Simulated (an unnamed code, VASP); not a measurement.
This is a calculation of K2S for the unnamed code.

The input input.yaml:

```yaml
crystal:
  lattice:
    - [0.0, 3.6568395433, 3.6568395433]
    - [3.6568395433, 0.0, 3.6568395433]
    - [3.6568395433, 3.6568395433, 0.0]
  atoms:
    - { symbol: K, position: [0.25, 0.25, 0.25] }
    - { symbol: K, position: [0.75, 0.75, 0.75] }
    - { symbol: S, position: [0.0, 0.0, 0.0] }
kpoints:
  mp_grid: { grid: [6, 6, 6] }
scf:
  occupations: { method: fermi_dirac, width: 0.05 }
hamiltonian:
  xc: pbe
  pseudopotentials: { kind: all_electron, lapw: { basis_error: 0.001 } }
output:
  forces: true
  stress: true
  eigenvalues: true
```

Potentials or basis: all-electron LAPW, scalar-relativistic.

Run with:

```console
$ dft run input.yaml --threads 2 --pin off --max-ram 6144MiB --backend cpu --events-out ev --progress --plain --runs-dir out
```

Q: Set up the same calculation for VASP 6.6.1. Potentials there: VASP PAW PBE potentials, release 64 (K_sv, S).

A: As run (the cutoff follows the program's own potentials):

File INCAR:

```
  PREC = Accurate
  ENCUT = 500
  EDIFF = 1E-6
  ISMEAR = -1
  SIGMA = 0.05
  LREAL = False
  LASPH = True
  NELM = 120
  ALGO = Normal
  ISIF = 2
  LWAVE = False
  LCHARG = True
  GGA = PE
  LELF = True
  LVHAR = True
  NBANDS = 19
  GGA_COMPAT = False
```

KPOINTS

```
regular mesh
0
Gamma
  6 6 6
```

The input POSCAR:

```
K2S
1.0
    0.0000000000      3.6568395433      3.6568395433
    3.6568395433      0.0000000000      3.6568395433
    3.6568395433      3.6568395433      0.0000000000
K S
2 1
Direct
    0.2500000000      0.2500000000      0.2500000000
    0.7500000000      0.7500000000      0.7500000000
    0.0000000000      0.0000000000      0.0000000000
```

Potentials or basis: VASP PAW PBE potentials, release 64 (K_sv, S).

Launch:

```sh
$ cat potpaw_PBE.64/K_sv/POTCAR potpaw_PBE.64/S/POTCAR > POTCAR
$ mpirun -np 1 vasp_std > vasp.out
```

Both were run:

|  | VASP | unnamed code | unnamed code less VASP |
| --- | --- | --- | --- |
| gap on the k mesh at the Fermi level (eV) | 2.48 | 2.48 | 0.000 |
| least direct gap on the mesh (eV) | 2.71 | 2.71 | +0.002 |
| pressure (GPa) | 1.3 | 1.3 | -0.04 |

The unnamed code ran all-electron here, and VASP with PAW potentials.

Cost of the runs:

- unnamed code: 1.6 s of wall time on 2 threads of an Arm Neoverse V2, started by `dft run input.yaml --threads 2 --pin off --max-ram 6144MiB --backend cpu --events-out ev --progress --plain --runs-dir out`.

Each run was timed once on a shared host, so it is rough. A time includes anything else that the run computed. The unnamed code was a development build. These times show the scale of the cost.
